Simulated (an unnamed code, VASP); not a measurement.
One calculation of WS2, two programs

```
CELL_PARAMETERS angstrom
3.12385 0.00000 0.00000
-1.56192 2.70533 0.00000
0.00000 0.00000 19.14504
ATOMIC_POSITIONS crystal
S 0.66667 0.33333 0.41786
S 0.66667 0.33333 0.58214
W 0.33333 0.66667 0.50000
```

Alike in both runs: task single point; functional PBEsol; k mesh 12 × 12 × 1; occupations gaussian, width 0.03 eV; non-collinear spin, spin-orbit coupling.

|  | VASP | unnamed code |
| --- | --- | --- |
| version | VASP 6.6.1 | unnamed code |
| potentials or method | VASP PAW PBE potentials, release 64 (S, W_sv) | plane waves, PAW |
| plane-wave cutoff (eV) | 400 | 420 |
| valence electrons in the cell | 26 | 26 |

VASP gave:

```
rms of the force components (eV/Å) : 0.045
```

Problem. Estimate the unnamed code's values.

Solution. rms of the force components (eV/Å): 0.024.

VASP's potentials were made for PBE, not for PBEsol, and the unnamed code warns of the same on its side.

Cost of the runs:

- unnamed code: 17 s of wall time on 3 threads of an Intel Xeon at 2.3 GHz, started by `dft run input.yaml --threads 3 --pin off --max-ram 7168MiB --backend cpu --events-out ev --progress --plain --runs-dir out`.

Each run was timed once on a shared host, so it is rough. A run may also have computed things that aren't shown. The unnamed code was a development build.
